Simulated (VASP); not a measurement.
Input of a VASP 6.6.1 run:

File INCAR:

```
SYSTEM = Sc3BP2
ALGO     = Normal         ! electronic algorithm
EDIFF    = 1E-6           ! SCF threshold, eV
ENCUT    = 500            ! plane-wave cutoff, eV
GGA      = PE             ! functional
GGA_COMPAT= .False.      
ISIF     = 2              ! what is computed and relaxed
ISMEAR   = 0              ! smearing method
LASPH    = .True.         ! aspherical terms in the spheres
LCHARG   = .False.        ! write CHGCAR
LREAL    = .False.        ! projectors in reciprocal space
LWAVE    = .False.        ! write WAVECAR
NBANDS   = 32             ! bands
NELM     = 120            ! most SCF steps
PREC     = Accurate       ! precision mode
SIGMA    = 0.2            ! smearing width, eV
```

KPOINTS

```
k-points
0
Gamma
  4 4 4
  0 0 0
```

File POSCAR:

```
Sc3BP2
1.0
    3.2562590862      1.8800020600      2.9136420550
   -3.2562590862      1.8800020600      2.9136420550
    0.0000000000     -3.7600041200      2.9136420550
Sc B P
3 1 2
Direct
    0.0000000000      0.5000000000      0.0000000000
    0.5000000000      0.0000000000      0.0000000000
    0.0000000000      0.0000000000      0.5000000000
    0.0000000000      0.0000000000      0.0000000000
    0.6252873647      0.6252873647      0.6252873647
    0.3747126353      0.3747126353      0.3747126353
```

Potentials or basis: VASP PAW PBE potentials, release 64 (Sc_sv, B, P).

Command:

```console
$ cat potpaw_PBE.64/Sc_sv/POTCAR potpaw_PBE.64/B/POTCAR potpaw_PBE.64/P/POTCAR > POTCAR
$ mpirun -np 1 vasp_std > vasp.out
```

Question: Predict the pressure.

Answer: 0.5 GPa.

Question: Predict the largest force.

Answer: 0.059 eV/Å.

Question: Estimate the band gap on the k mesh.

Answer: 0.30 eV (least direct gap 0.38 eV).

Forces in eV/Å, atoms in the order of the input:
```
Sc   0.000  0.000  0.000
Sc   0.000  0.000  0.000
Sc   0.000  0.000  0.000
B    0.000  0.000  0.000
P    0.000  0.000 -0.059
P    0.000  0.000  0.059
```

A k mesh can miss the band edges.

Run time: the PBE single point behind this (6 atoms in its input) took 51 s of wall time on one MPI rank of Intel Xeon 8481C. The host was shared, so the time is rough.
